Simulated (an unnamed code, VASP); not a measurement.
**Ge: VASP beside the unnamed code**

File POSCAR:

```
Ge
1.0
    0.0000000000      2.8289100000      2.8289100000
    2.8289100000      0.0000000000      2.8289100000
    2.8289100000      2.8289100000      0.0000000000
Ge
2
Direct
    0.7500000000      0.7500000000      0.7500000000
    0.5000000000      0.5000000000      0.5000000000
```

Contents of INCAR.step1:

```
SYSTEM = Ge
ALGO     = Normal         ! electronic algorithm
EDIFF    = 1E-5           ! SCF threshold, eV
ENCUT    = 520            ! plane-wave cutoff, eV
GGA      = PE             ! functional
ISIF     = 2              ! what is computed and relaxed
ISMEAR   = -1             ! smearing method
LASPH    = .TRUE.         ! aspherical terms in the spheres
LCHARG   = .FALSE.        ! write CHGCAR
LREAL    = .FALSE.        ! projectors in reciprocal space
LWAVE    = .TRUE.         ! write WAVECAR
NBANDS   = 21             ! bands
NELM     = 60             ! most SCF steps
PREC     = Accurate       ! precision mode
SIGMA    = 0.05           ! smearing width, eV
```

File INCAR.step2:

```
SYSTEM = Ge
AEXX     = 0.5            ! exact-exchange fraction
ALGO     = Normal         ! electronic algorithm
EDIFF    = 1E-6           ! SCF threshold, eV
ENCUT    = 520            ! plane-wave cutoff, eV
ISIF     = 2              ! what is computed and relaxed
ISMEAR   = -1             ! smearing method
ISTART   = 1            
LASPH    = .TRUE.         ! aspherical terms in the spheres
LCHARG   = .FALSE.        ! write CHGCAR
LHFCALC  = .TRUE.         ! exact exchange
LMIXTAU  = .TRUE.       
LREAL    = .FALSE.        ! projectors in reciprocal space
LWAVE    = .FALSE.        ! write WAVECAR
METAGGA  = R2SCAN         ! meta-GGA
NBANDS   = 21             ! bands
NELM     = 60             ! most SCF steps
PREC     = Accurate       ! precision mode
PRECFOCK = Normal       
SIGMA    = 0.05           ! smearing width, eV
```

KPOINTS

```
k-points
0
G
  5 5 5
  0 0 0
```

Contents of input.yaml:

```yaml
crystal:
  lattice:
    - [0.0, 2.82891, 2.82891]
    - [2.82891, 0.0, 2.82891]
    - [2.82891, 2.82891, 0.0]
  atoms:
    - { symbol: Ge, position: [0.75, 0.75, 0.75] }
    - { symbol: Ge, position: [0.5, 0.5, 0.5] }
hamiltonian:
  xc: r2scan50
  pseudopotentials: { kind: paw }
kpoints:
  mp_grid: { grid: [5, 5, 5] }
  band_path:
    path:
      - [[0.0, 0.0, 0.0], [0.5, 0.0, 0.5], [0.5, 0.25, 0.75], [0.375, 0.375, 0.75], [0.0, 0.0, 0.0], [0.5, 0.5, 0.5], [0.625, 0.25, 0.625], [0.5, 0.25, 0.75], [0.5, 0.5, 0.5], [0.375, 0.375, 0.75]]
      - [[0.625, 0.25, 0.625], [0.5, 0.0, 0.5]]
    npoints: 4
scf:
  occupations: { method: fermi_dirac, width: 0.05 }
  n_extra_bands: 6
output:
  forces: true
  stress: true
  eigenvalues: true
  fatbands: false
```

Alike in both runs: functional r2SCAN50; k mesh 5 × 5 × 5; occupations fermi-dirac, width 0.05 eV; no spin polarisation.

|  | VASP | unnamed code |
| --- | --- | --- |
| version | VASP 6.6.1 | unnamed code |
| potentials or method | VASP PAW PBE potentials, release 64 (Ge_d) | unnamed-code PAW |
| plane-wave cutoff (eV) | 520 | 500 |
| valence electrons in the cell | 28 | 28 |
| task | single point | band structure |

```csv
,VASP,unnamed code,unnamed code less VASP
gap on the k mesh at the Fermi level (eV),2.94,2.87,-0.072
least direct gap on the mesh (eV),3.11,3.03,-0.075
pressure (GPa),-2.1,-2.2,-0.08
```

VASP's potentials were made for PBE, not for r2SCAN50.

Noted on the unnamed code's run: the k mesh misses the band edges, so the gap on the mesh is wider than the one along the path.

How long it took:

- unnamed code: 183 s of wall time on 2 threads of an Arm Neoverse V2, started by `dft run input.yaml --threads 2 --pin off --max-ram 5632MiB --backend cpu --events-out ev --progress --plain --runs-dir out`.

Each run was timed once on a shared host, so it is rough. A time includes anything else that the run computed. The unnamed code was a development build. These times show the scale of the cost.
